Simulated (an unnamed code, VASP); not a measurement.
Two plane-wave programs on SiC

```
Si C
1.0
     0.00000    2.16453    2.16453
     2.16453    0.00000    2.16453
     2.16453    2.16453    0.00000
Si C
1 1
Direct
  0.00000 0.00000 0.00000
  0.25000 0.25000 0.25000
```

Alike in both runs: task single point; functional LDA; k mesh 10 × 10 × 10; no spin polarisation.

```csv
,VASP,unnamed code
version,VASP 6.6.1,unnamed code
potentials or method,"VASP PAW LDA potentials, release 64 (Si, C), cutoff 600 eV","scalar-relativistic, plane waves, PAW"
occupations,"gaussian, width 0.01 eV",fixed
valence electrons in the cell,8,8
```

VASP gave:

```
gap on the k mesh at the Fermi level (eV) : 1.29
least direct gap on the mesh (eV)         : 4.52
pressure (GPa)                            : 0.2
```

Task: Which values does the unnamed code return?

Result: gap on the k mesh at the Fermi level (eV): 1.30; least direct gap on the mesh (eV): 4.54; pressure (GPa): 0.0.

LDA's correlation is that of Perdew and Zunger in VASP and of Perdew and Wang (1992) in the unnamed code.

Run times:

|  | VASP | unnamed code |
| --- | --- | --- |
| wall time | not given | 2.3 s |
| run on | 1 core | 2 threads |
| processor | Intel Xeon 8259CL | Intel Xeon at 2.3 GHz |
| launch command | `mpirun -np 1 vasp_std > vasp.out` | `dft run input.yaml --threads 2 --pin off --max-ram 6144MiB --backend cpu --events-out ev --progress --plain --runs-dir out` |

Each time is that of a single run on a shared host, so it is rough. A time includes anything else that the run computed. The unnamed code was a development build.
